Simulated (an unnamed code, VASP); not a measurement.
**One calculation of C, two programs**

```
CELL_PARAMETERS angstrom
4.37158 0.00000 0.00000
-2.18579 3.78590 0.00000
0.00000 0.00000 1.28230
ATOMIC_POSITIONS crystal
C 0.00000 0.00000 0.00000
```

Alike in both runs: functional PBE; k mesh 18 × 18 × 42; occupations gaussian, width 0.1 eV; no spin polarisation.

The unnamed code relaxed the structure, and its values are those at the end. VASP's run is a single point on that final structure, the one shown.

|  | VASP | unnamed code |
| --- | --- | --- |
| version | VASP 6.6.1 | unnamed code |
| potentials or method | VASP PAW PBE potentials, release 64 (C) | scalar-relativistic, plane waves, PAW |
| plane-wave cutoff (eV) | 520 | 420 |
| valence electrons in the cell | 4 | 4 |

The unnamed code gave:

```
gap on the k mesh at the Fermi level (eV) : none
pressure (GPa)                            : 0.0
```

Problem. What did VASP give for the same quantities?

Solution. gap on the k mesh at the Fermi level (eV): none; pressure (GPa): -0.1.

A gap of «none» marks a metal or a gap that the smearing closes. With one functional, cell and mesh, what is left measures potentials, basis and numerics.
